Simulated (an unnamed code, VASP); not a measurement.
# Co: VASP beside the unnamed code

Contents of INCAR:

```
SYSTEM = Co
PREC     = Accurate       ! precision mode
ENCUT    = 520            ! plane-wave cutoff, eV
EDIFF    = 1E-6           ! SCF threshold, eV
ISMEAR   = -1             ! smearing method
SIGMA    = 0.05           ! smearing width, eV
LREAL    = .FALSE.        ! projectors in reciprocal space
LASPH    = .TRUE.         ! aspherical terms in the spheres
NELM     = 150            ! most SCF steps
ALGO     = Normal         ! electronic algorithm
ISIF     = 2              ! what is computed and relaxed
LWAVE    = .FALSE.        ! write WAVECAR
LCHARG   = .FALSE.        ! write CHGCAR
ISPIN    = 2              ! spin polarisation
MAGMOM   = 1.619 1.619    ! initial moments
LORBIT   = 11             ! projections on sites
LMAXMIX  = 4              ! l up to which the mixer works
GGA      = PS             ! functional
NBANDS   = 20             ! bands
```

The input KPOINTS:

```
Automatic mesh
0
G
  15 15 10
  0 0 0
```

The input POSCAR:

```
Co
1.0
    2.3763601143      0.0000000000      0.0000000000
    0.0000000000      2.3763601143      0.0000000000
    0.0000000000      0.0000000000      3.3596362303
Co
2
Direct
    0.0000000000      0.0000000000      0.0000000000
    0.5000000000      0.5000000000      0.5000000000
```

Input for the unnamed code:

```yaml
crystal:
  lattice:
    - [2.3763601143, 0.0, 0.0]
    - [0.0, 2.3763601143, 0.0]
    - [0.0, 0.0, 3.3596362303]
  atoms:
    - { symbol: Co, position: [0.0, 0.0, 0.0], spin: 1.619 }
    - { symbol: Co, position: [0.5, 0.5, 0.5], spin: 1.619 }
hamiltonian:
  xc: pbesol
  pseudopotentials:
    kind: paw
    paw:
      Co: "pseudopotentials/Co.paw"
basis:
  ecutwfc: 420
  fft_grid_basis: typed
kpoints:
  mp_grid: { grid: [15, 15, 10], shift: [0, 0, 0] }
magnetization:
  spin_polarized: true
scf:
  occupations: { method: fermi_dirac, width: 0.05 }
  lower_state_search: "off"
output:
  stress: true
```

Alike in both runs: task single point; functional PBEsol; k mesh 15 × 15 × 10; occupations fermi-dirac, width 0.05 eV; collinear spin.

|  | VASP | unnamed code |
| --- | --- | --- |
| version | VASP 6.6.1 | unnamed code |
| potentials or method | VASP PAW PBE potentials, release 64 (Co) | plane waves (420 eV) with PAW, scalar-relativistic |
| plane-wave cutoff (eV) | 520 | 420 |
| valence electrons in the cell | 18 | 34 |

```csv
,VASP,unnamed code,unnamed code less VASP
pressure (GPa),26.9,28.4,+1.57
net moment per atom (μB),1.52,1.53,+0.008
size of the moment on the site where the two differ most (μB),1.51,1.58,+0.066
```

VASP's potentials were made for PBE, not for PBEsol, and the unnamed code warns of the same on its side. Site moments also hang on the region over which each program counts them. VASP's potentials hold 18 valence electrons a cell and the unnamed code's 34, so a difference there can come from the potentials and not from the codes.

Time and hardware:

|  | VASP | unnamed code |
| --- | --- | --- |
| wall time | not given | 6.6 s |
| run on | 1 core | 2 threads |
| processor | Intel Xeon Platinum 8259CL (Skylake/Cascade Lake) | Arm Neoverse V2 |
| launch command | `mpirun -np 1 vasp_std > vasp.out` | `dft run input.yaml --threads 2 --pin off --max-ram 5120MiB --backend cpu --events-out ev --progress --plain --runs-dir out` |

Each run was timed once on a shared host, so it is rough. A run may also have computed things that aren't shown. The unnamed code was a development build. These times show the scale of the cost.
